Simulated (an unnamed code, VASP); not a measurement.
## Two plane-wave programs on FePt

```xyz
2
Lattice="2.7158 0.0000 0.0000 -1.3579 2.3520 0.0000 0.0000 0.0000 4.4017" Properties=species:S:1:pos:R:3 pbc="T T T"
Fe    0.0000    1.5680    2.2008
Pt    1.3579    0.7840    0.0000
```

Alike in both runs: functional PBE; k mesh 6 × 6 × 4; occupations gaussian, width 0.1 eV; collinear spin.

The unnamed code relaxed the structure, and its values are those at the end. VASP's run is a single point on that final structure, the one shown.

|  | VASP | unnamed code |
| --- | --- | --- |
| version | VASP 6.6.1 | unnamed code |
| potentials or method | VASP PAW PBE potentials, release 64 (Fe, Pt) | scalar-relativistic, plane waves, PAW |
| plane-wave cutoff (eV) | 600 | 420 |
| valence electrons in the cell | 18 | 34 |

|  | VASP | unnamed code | unnamed code less VASP |
| --- | --- | --- | --- |
| gap on the k mesh at the Fermi level (eV) | none | none | - |
| pressure (GPa) | -0.3 | 0.1 | +0.43 |
| net moment per atom (μB) | 1.57 | 1.57 | +0.005 |
| size of the moment on the site where the two differ most (μB) | 2.88 | 2.92 | +0.043 |

Site moments also hang on the region over which each program counts them. A gap of «none» marks a metal or a gap that the smearing closes. VASP's potentials hold 18 valence electrons a cell and the unnamed code's 34, so a difference there can come from the potentials and not from the codes.

The k mesh is coarse, so the values compare programs but aren't converged. Spin-orbit coupling is off throughout.

Time and hardware:

|  | unnamed code | VASP |
| --- | --- | --- |
| wall time | 33 s | not given |
| run on | 1 thread | 1 core |
| processor | Intel Xeon at 2.5 GHz (Skylake/Cascade Lake) | Intel Xeon 6975P-C (Granite Rapids) |
| launch command | `dft run input.yaml --threads 1 --pin off --max-ram 2560MiB --backend cpu --events-out ev --progress --plain --runs-dir out` | `mpirun -np 1 vasp_std > vasp.out` |

Each time is that of a single run on a host shared with other jobs, which can slow it. The unnamed code's time covers its whole relaxation, of 5 steps. The unnamed code was a development build.
